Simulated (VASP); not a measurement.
# NaH (Immm) in VASP: further runs

Runs on NaH. Level: r2SCAN. Tasks: single point.

All numbers are computed with VASP 6.6.1; they aren't measurements. Logs are shortened: lines on timing, memory, paths and dates and some standing lists are left out, and cuts for length are marked.

### 1 The cell of the first run

The structure is orthorhombic, space group Immm (No. 71). The conventional cell has a = 3.009 Å, b = 3.771 Å, c = 5.130 Å, α = 90.00°, β = 90.00°, γ = 90.00°. Within 3.2 Å of Na (site symmetry mmm) lie 6 H at 2.41 to 2.56 Å and 2 Na at 3.01 Å. Within 3.2 Å of H (site symmetry mmm) lie 6 Na at 2.41 to 2.56 Å and 2 H at 3.01 Å.

### 2 Single point, r2SCAN (engineering shear strain xy -0.2250, normal strain along z +0.0700)

Input file POSCAR:

```
NaH
1.0
   -0.2696660593      2.3970316378      2.5648238524
    2.3970316378     -0.2696660593      2.5648238524
    2.1273655785      2.1273655785      0.0000000000
Na H
1 1
Direct
    0.0000000000      0.0000000000      0.0000000000
    0.5000000000      0.5000000000      0.5000000000
```

Input file INCAR.step1:

```
ALGO = Normal ; EDIFF = 1E-4
ENCUT = 520 ; GGA = PE
ISMEAR = -1 ; LASPH = T
LCHARG = F ; LREAL = F
LWAVE = T ; NBANDS = 11
NELM = 100 ; PREC = Accurate
SIGMA = 0.2
```

Input file INCAR.step2:

```
ALGO = Normal ; EDIFF = 1E-7
ENCUT = 520 ; ISIF = 2
ISMEAR = -1 ; ISTART = 1
LASPH = T ; LCHARG = T
LELF = T ; LMIXTAU = T
LREAL = F ; LVHAR = T
LWAVE = F ; METAGGA = R2SCAN
NBANDS = 11 ; NELM = 100
PREC = Accurate ; SIGMA = 0.2
```

Input file KPOINTS:

```
k-points
0
Gamma
  8 8 8
```

Potentials or basis: VASP PAW PBE potentials, release 64 (Na_pv, H).

Started as:

```sh
> cat potpaw_PBE.64/Na_pv/POTCAR potpaw_PBE.64/H/POTCAR > POTCAR
> cp INCAR.step1 INCAR
> mpirun -np 1 vasp_std > vasp.out
> cp INCAR.step2 INCAR
> mpirun -np 1 vasp_std > vasp.out
```

OUTCAR:

```text
EDIFF = 1E-7
   ENCUT = 520
   ISIF = 2
   ISMEAR = -1
   ISTART = 1
   LASPH = T
   LREAL = F
   METAGGA = R2SCAN
   NELM = 100
   PREC = Accurate

 ion  position               nearest neighbor table
   1  0.000  0.000  0.000-
   2  0.500  0.500  0.500-

  LATTYP: Found a body centered orthorhombic cell.
 ALAT       =     3.0085492532
 B/A-ratio  =     1.2535211268
 C/A-ratio  =     1.7050236752

  Lattice vectors:

 A1 = (   0.2696660593,  -2.3970316378,  -2.5648238524)
 A2 = (  -0.2696660593,   2.3970316378,  -2.5648238524)
 A3 = (   2.3970316378,  -0.2696660593,   2.5648238524)

Analysis of symmetry for initial positions (statically):
=====================================================================
 Subroutine PRICEL returns:
 Original cell was already a primitive cell.

 Routine SETGRP: Setting up the symmetry group for a
 body centered orthorhombic supercell.

 Subroutine GETGRP returns: Found  8 space group operations
 (whereof  8 operations were pure point group operations)
 out of a pool of  8 trial point group operations.

The static configuration has the point symmetry D_2h.

Analysis of symmetry for dynamics (positions and initial velocities):
=====================================================================
 Subroutine PRICEL returns:
 Original cell was already a primitive cell.

 Routine SETGRP: Setting up the symmetry group for a
 body centered orthorhombic supercell.

 Subroutine GETGRP returns: Found  8 space group operations
 (whereof  8 operations were pure point group operations)
 out of a pool of  8 trial point group operations.

The dynamic configuration has the point symmetry D_2h.

 Subroutine INISYM returns: Found  8 space group operations
 (whereof  8 operations are pure point group operations),
 and found     1 'primitive' translations

----------------------------------------------------------------------------------------

                                     Primitive cell

  volume of cell :      29.1007

  direct lattice vectors                    reciprocal lattice vectors
    -0.269666059  2.397031638  2.564823852    -0.187497818  0.187497818  0.194945161
     2.397031638 -0.269666059  2.564823852     0.187497818 -0.187497818  0.194945161
     2.127365579  2.127365579  0.000000000     0.235032476  0.235032476 -0.194945161

  length of vectors
     3.520909236  3.520909236  3.008549253     0.329111652  0.329111652  0.385336406

  position of ions in fractional coordinates (direct lattice)
     0.000000000  0.000000000  0.000000000
     0.500000000  0.500000000  0.500000000

  ion indices of the primitive-cell ions
   primitive index   ion index
                 1           1
                 2           2

----------------------------------------------------------------------------------------

 KPOINTS: k-points

Automatic generation of k-mesh.
 Grid dimensions read from file:
 generate k-points for:    8    8    8

 Generating k-lattice:

  Cartesian coordinates                     Fractional coordinates (reciprocal lattice)
    -0.023437227  0.023437227  0.024368145     0.125000000  0.000000000  0.000000000
     0.023437227 -0.023437227  0.024368145     0.000000000  0.125000000  0.000000000
     0.029379060  0.029379060 -0.024368145    -0.000000000 -0.000000000  0.125000000

  Length of vectors
     0.041138957  0.041138957  0.048167051

  Shift w.r.t. Gamma in fractional coordinates (k-lattice)
     0.000000000  0.000000000  0.000000000

 Subroutine IBZKPT returns following result:
 ===========================================

 Found     95 irreducible k-points:

 Following reciprocal coordinates:
            Coordinates               Weight
  0.000000  0.000000  0.000000      1.000000
  0.125000 -0.000000  0.000000      4.000000
  0.250000 -0.000000  0.000000      4.000000
  0.375000 -0.000000  0.000000      4.000000
  0.500000 -0.000000  0.000000      2.000000
  0.125000  0.125000  0.000000      2.000000
[... 16 lines left out ...]
  0.125000  0.000000  0.125000      4.000000
  0.250000 -0.000000  0.125000      8.000000
 [... further k-points ...]
   k-points           NKPTS =     95   k-points in BZ     NKDIM =     95   number of bands    NBANDS=     11
   number of dos      NEDOS =    301   number of ions     NIONS =      2
   total plane-waves  NPLWV =  18816
   dimension x,y,z NGX =    28 NGY =   28 NGZ =   24
   dimension x,y,z NGXF=    56 NGYF=   56 NGZF=   48
   ions per type =               1   1
   NGX,Y,Z   is equivalent  to a cutoff of  13.22, 13.22, 13.26 a.u.
   NGXF,Y,Z  is equivalent  to a cutoff of  26.44, 26.44, 26.52 a.u.
 SYSTEM =  unknown system
   PREC   = accura    normal or accurate (medium, high low for compatibility)
   ISTART =      1    job   : 0-new  1-cont  2-samecut
   ICHARG =      0    charge: 1-file 2-atom 10-const
   ISPIN  =      1    spin polarized calculation?
   LNONCOLLINEAR =      F non collinear calculations
   LSORBIT =      F    spin-orbit coupling
   LASPH  =      T    aspherical Exc in radial PAW
   ENCUT  =  520.0 eV  38.22 Ry    6.18 a.u.   6.55  6.55  5.59*2*pi/ulx,y,z
   NELM   =    100;   NELMIN=  2; NELMDL=  0     # of ELM steps
   EDIFF  = 0.1E-06   stopping-criterion for ELM
   LREAL  =      F    real-space projection
   EDIFFG = 0.1E-05   stopping-criterion for IOM
   NSW    =      0    number of steps for IOM
   IBRION =     -1    ionic relax: 0-MD 1-quasi-New 2-CG
   NFREE  =      0    steps in history (QN), initial steepest desc. (CG)
   ISIF   =      2    stress and relaxation
   ISYM   =      2    0-nonsym 1-usesym 2-fastsym
   POTIM  = 0.5000    time-step for ionic-motion
   TEBEG  =    0.0;   TEEND  =   0.0 temperature during run
   PSTRESS=    0.0 pullay stress
   NELECT =       8.0000    total number of electrons
   NUPDOWN=      -1.0000    fix difference up-down
   EMIN   =  10.00;   EMAX   =-10.00  energy-range for DOS
   EFERMI =   0.00;   METHOD = LEGACY
   ISMEAR =    -1;   SIGMA  =   0.20  broadening in eV -4-tet -1-fermi 0-gaus
   EFERMI_NEDOS =   21; number of points for ismear=-14 and -15
   IALGO  =     38    algorithm
   IMIX   =      4    mixing-type and parameters
     AMIX     =   0.40;   BMIX     =  1.00
     AMIX_MAG =   1.60;   BMIX_MAG =  1.00
  volume/ion in A,a.u.               =      14.55        98.19
  Fermi-wavevector in a.u.,A,eV,Ry     =   1.064479  2.011573 15.416967  1.133115
  Thomas-Fermi vector in A             =   2.199999
   LORBIT       =      0    0 simple, 1 ext, 2 COOP (PROOUT), +10 PAW based schemes
   METAGGA = R2SCAN    functional components
   LHFCALC =     F    Hartree Fock is set to
   AEXX    =    0.0000 exact exchange contribution
   IVDW    =     0    specifies the selected vdW correction
   LEPSILON=     F    determine dielectric tensor
   LRPA    =     F    only Hartree local field effects (RPA)
 non-spin polarized calculation
  energy-cutoff  :      520.00
  volume of cell :       29.10
 maximum number of plane-waves:       798
 NGX is ok and might be reduce to    28

 number of electron       8.0000005 magnetization

 Free energy of the ion-electron system (eV)
  ---------------------------------------------------
  ext. energy  EPLUGINS =         0.00000000
  ---------------------------------------------------
  free energy    TOTEN  =        -7.46370585 eV

  energy without entropy =       -7.46365281  energy(sigma->0) =       -7.46367933

 E-fermi :   0.6835     XC(G=0):  -8.0325

 val. band max:       -1.2346930357   @ k =  -0.2500   0.2500   0.5000
 cond. band min:       2.1256861207   @ k =   0.5000  -0.0000   0.0000
 fundamental gap:      3.3603791564
 Fermi energy:         0.6834970713

 k-point     1 :       0.0000    0.0000    0.0000
  band No.  band energies     occupation
      1     -24.6483      2.00000
      2     -24.6373      2.00000
      3     -24.6061      2.00000
      4      -4.9749      2.00000
      5       8.9237      0.00000
      6      12.2666      0.00000
      7      12.9723      0.00000
      8      13.4021      0.00000
      9      15.1506      0.00000
     10      17.8860      0.00000
     11      18.4764      0.00000

 k-point     2 :       0.1250   -0.0000    0.0000
  band No.  band energies     occupation
      1     -24.6532      2.00000
      2     -24.6381      2.00000
      3     -24.6108      2.00000
      4      -4.7514      2.00000
      5       7.6368      0.00000
      6      10.7897      0.00000
      7      13.0805      0.00000
      8      14.9798      0.00000
      9      16.4039      0.00000
     10      17.1332      0.00000
     11      18.3153      0.00000

 k-point     3 :       0.2500   -0.0000    0.0000
  band No.  band energies     occupation
      1     -24.6684      2.00000
      2     -24.6399      2.00000
      3     -24.6186      2.00000
      4      -4.1213      2.00000
      5       5.1646      0.00000
      6      10.2065      0.00000
      7      12.4654      0.00000
      8      16.0349      0.00000
      9      16.2748      0.00000
     10      17.3532      0.00000
     11      19.4492      0.00000

 k-point     4 :       0.3750   -0.0000    0.0000
  band No.  band energies     occupation
      1     -24.6866      2.00000
      2     -24.6418      2.00000
      3     -24.6231      2.00000
      4      -3.2656      2.00000
      5       3.0520      0.00001
      6      10.0583      0.00000
      7      11.7099      0.00000
      8      15.7062      0.00000
      9      16.7763      0.00000
     10      17.7646      0.00000
     11      19.2311      0.00000

 k-point     5 :       0.5000   -0.0000    0.0000
  band No.  band energies     occupation
      1     -24.6946      2.00000
      2     -24.6426      2.00000
      3     -24.6245      2.00000
      4      -2.7681      2.00000
      5       2.1257      0.00148
      6      10.0718      0.00000
      7      11.3738      0.00000
      8      15.5087      0.00000
      9      16.6473      0.00000
     10      18.5552      0.00000
     11      19.1329      0.00000
[... 211 lines left out ...]
 k-point    21 :       0.5000    0.5000    0.0000
  band No.  band energies     occupation
      1     -24.7100      2.00000
      2     -24.6503      2.00000
      3     -24.6336      2.00000
      4      -1.9625      2.00000
      5       3.0123      0.00002
      6       7.6267      0.00000
      7       8.2425      0.00000
      8      13.3718      0.00000
      9      13.6548      0.00000
     10      21.9496      0.00000
     11      25.6350      0.00000

 k-point    22 :       0.0000    0.0000    0.1250
  band No.  band energies     occupation
      1     -24.6600      2.00000
      2     -24.6495      2.00000
      3     -24.6057      2.00000
      4      -4.6580      2.00000
      5       8.5057      0.00000
      6      11.5657      0.00000
      7      12.8064      0.00000
      8      14.0813      0.00000
      9      14.1467      0.00000
     10      15.6853      0.00000
     11      17.0485      0.00000

 k-point    23 :       0.1250    0.0000    0.1250
  band No.  band energies     occupation
      1     -24.6587      2.00000
      2     -24.6503      2.00000
      3     -24.6085      2.00000
      4      -4.5942      2.00000
      5       8.0862      0.00000
      6      10.6813      0.00000
      7      12.8776      0.00000
      8      14.8202      0.00000
      9      14.8334      0.00000
     10      15.8743      0.00000
     11      17.4928      0.00000

 k-point    24 :       0.2500   -0.0000    0.1250
  band No.  band energies     occupation
      1     -24.6630      2.00000
      2     -24.6559      2.00000
      3     -24.6175      2.00000
      4      -4.1126      2.00000
      5       6.1816      0.00000
      6       9.2367      0.00000
      7      12.5155      0.00000
      8      15.3893      0.00000
      9      15.7035      0.00000
     10      17.3054      0.00000
     11      19.4736      0.00000

 [... further k-points ...]

------------------------ aborting loop because EDIFF is reached ----------------------------------------

  FORCE on cell =-STRESS in cart. coord.  units (eV):
  Direction    XX          YY          ZZ          XY          YZ          ZX
  --------------------------------------------------------------------------------------
  -------------------------------------------------------------------------------------
  Total       -0.0297690     -0.0297690     -0.6611386      1.0940512      0.0000000      0.0000000
  in kB       -1.6389706     -1.6389706    -36.3998542     60.2344278      0.0000000      0.0000000
  external PRESSURE =     -13.2259318 kB  Pullay stress =       0.0000000 kB

 VOLUME and BASIS-vectors are now :
 -----------------------------------------------------------------------------
  energy-cutoff  :      520.00
  volume of cell :       29.10
      direct lattice vectors                 reciprocal lattice vectors
    -0.269666059  2.397031638  2.564823852    -0.187497818  0.187497818  0.194945161
     2.397031638 -0.269666059  2.564823852     0.187497818 -0.187497818  0.194945161
     2.127365579  2.127365579  0.000000000     0.235032476  0.235032476 -0.194945161

 POSITION                                       TOTAL-FORCE (eV/Angst)
 -----------------------------------------------------------------------------------
      0.00000      0.00000      0.00000        -0.000000      0.000000     -0.000000
      2.12737      2.12737      2.56482         0.000000      0.000000      0.000000
 -----------------------------------------------------------------------------------
    total drift:                               -0.000000      0.000000      0.000000

  FREE ENERGIE OF THE ION-ELECTRON SYSTEM (eV)
  ---------------------------------------------------
  free  energy   TOTEN  =        -7.4637058544 eV

  energy  without entropy=       -7.4636528137  energy(sigma->0) =       -7.46367933
```

Wall time 2.2 min (1 thread of AMD EPYC 7R13 (Zen 3), shared host); peak memory 0.13 GiB.

Results:

```yaml
Free_energy: -7.4637 eV
Pressure: -1.3 GPa
Band_gap_on_the_k_mesh: 3.36 eV (least direct gap 4.89 eV)
```

Levels at points of the mesh, in eV from the valence-band top:
| k point | band 1 | band 2 | band 3 | band 4 | band 5 | band 6 | band 7 | band 8 | band 9 |
| --- | --- | --- | --- | --- | --- | --- | --- | --- | --- |
| (0.00, 0.00, 0.00) | -23.41 | -23.40 | -23.37 | -3.74 | 10.16 | 13.50 | 14.21 | 14.64 | 16.39 |
| (0.50, 0.00, 0.00) | -23.46 | -23.41 | -23.39 | -1.53 | 3.36 | 11.31 | 12.61 | 16.74 | 17.88 |
| (0.50, 0.50, 0.00) | -23.48 | -23.42 | -23.40 | -0.73 | 4.25 | 8.86 | 9.48 | 14.61 | 14.89 |
| (0.00, 0.00, 0.50) | -23.55 | -23.43 | -23.37 | -0.47 | 4.80 | 10.51 | 12.15 | 13.13 | 15.68 |
| (0.50, 0.00, 0.50) | -23.54 | -23.43 | -23.38 | -0.11 | 5.28 | 10.19 | 10.73 | 10.83 | 12.29 |

Caveat: the cell differs from its parent crystal (engineering shear strain xy -0.2250, normal strain along z +0.0700); the PAW data sets were made with another functional, which shifts forces and pressure a little. A k mesh can miss the band edges.

(Part 1 of 2 ends here.)
